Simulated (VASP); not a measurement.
## TlBr: relaxation of cell and atoms with PBE-based screened hybrid with 25 % exact exchange

TlBr:

```
CELL_PARAMETERS angstrom
3.98000 0.00000 0.00000
0.00000 3.98000 0.00000
0.00000 0.00000 3.98000
ATOMIC_POSITIONS crystal
Tl 0.00000 0.00000 0.00000
Br 0.50000 0.50000 0.50000
```

```yaml
Program: VASP 6.6.1
Task: relaxation of cell and atoms
Functional: PBE-based screened hybrid with 25 % exact exchange
Potentials_or_basis: VASP PAW PBE potentials, release 64 (Tl_d, Br)
Cutoff: 500 eV
k_mesh: 4 × 4 × 4
Occupations: fermi-dirac, width 0.05 eV
Spin: no spin polarisation
Dipole_correction: no
Grid_for_exact_exchange_PRECFOCK: Normal
Share_of_exact_exchange: 0.25
Further_INCAR_settings: ALGO = Normal; EDIFF = 1e-07; IBRION = 2; EDIFFG = -0.01; NSW = 60; ISIF = 3
Screening_parameter: 0.3 1/Å
```

```json
{"Relaxed volume": "32.96 Å³/atom", "Relaxed cell": "a = 4.040 Å, b = 4.040 Å, c = 4.040 Å, α = 90.00°, β = 90.00°, γ = 90.00°", "Space group after relaxing (to 0.1 Å)": "Pm-3m (No. 221)", "Energy gained by relaxing": "4.3 meV/atom", "Ionic steps": "3", "Pressure after relaxing": "0.0 GPa", "Band gap on the k mesh": "2.52 eV"}
```

Step by step:
```
step  energy change (eV)  largest force (eV/Å)  pressure (GPa)  volume (Å³)
   1              0.0000                0.0000            1.00        63.04
   2             -0.0075                0.0000            0.34        64.86
   3             -0.0086                0.0000           -0.01        65.92
```

Final structure:
```
Tl Br
1.0
     4.03967    0.00000    0.00000
     0.00000    4.03967    0.00000
     0.00000    0.00000    4.03967
Tl Br
1 1
Direct
  0.00000 0.00000 0.00000
  0.50000 0.50000 0.50000
```

Levels at points of the mesh, in eV from the valence-band top:
| k point | band 8 | band 9 | band 10 | band 11 | band 12 | band 13 |
| --- | --- | --- | --- | --- | --- | --- |
| (0.00, 0.00, 0.00) | -1.35 | -1.35 | -1.35 | 7.77 | 7.92 | 7.92 |
| (0.50, 0.00, 0.00) | -0.88 | -0.88 | 0.00 | 2.52 | 6.51 | 6.51 |
| (0.50, 0.50, 0.00) | -2.93 | -2.93 | -0.79 | 5.50 | 5.50 | 8.12 |
| (0.50, 0.50, 0.50) | -2.01 | -2.01 | -2.01 | 2.85 | 2.85 | 2.85 |

Wall time 38 min on 1 thread of AMD EPYC 7R43 64-Core Processor (Zen 3), with other jobs on the host, peak memory 0.24 GiB.

Caveat: the PAW data sets were made with another functional, which shifts forces and pressure a little; spin-orbit coupling is left out, which moves the levels of the heavy elements. Zero-point motion and thermal expansion aren't in these numbers.
